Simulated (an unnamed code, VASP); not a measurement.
# Two plane-wave programs on Rh

```
CELL_PARAMETERS angstrom
2.71286 0.00000 0.00000
-1.35643 2.34941 0.00000
0.00000 0.00000 4.36992
ATOMIC_POSITIONS crystal
Rh 0.66667 0.33333 0.75000
Rh 0.33333 0.66667 0.25000
```

Alike in both runs: functional BLYP; dispersion D3(BJ); k mesh 11 × 11 × 6; occupations fermi-dirac, width 0.15 eV; no spin polarisation.

The unnamed code relaxed the structure, and its values are those at the end. VASP's run is a single point on that final structure, the one shown.

|  | VASP | unnamed code |
| --- | --- | --- |
| version | VASP 6.6.1 | unnamed code |
| potentials or method | VASP PAW PBE potentials, release 64 (Rh_pv), cutoff 520 eV | plane waves, PAW |
| valence electrons in the cell | 30 | 34 |

The unnamed code gave:

| Item | Value |
| --- | --- |
| pressure (GPa) | 0.0 |

Q: What did VASP give for the same quantities?

A: Pressure (GPa): 0.7.

VASP's potentials were made for PBE, not for BLYP. VASP's potentials hold 30 valence electrons a cell and the unnamed code's 34, so a difference there can come from the potentials and not from the codes. The unnamed code's warnings: structure snapped to symmetry.
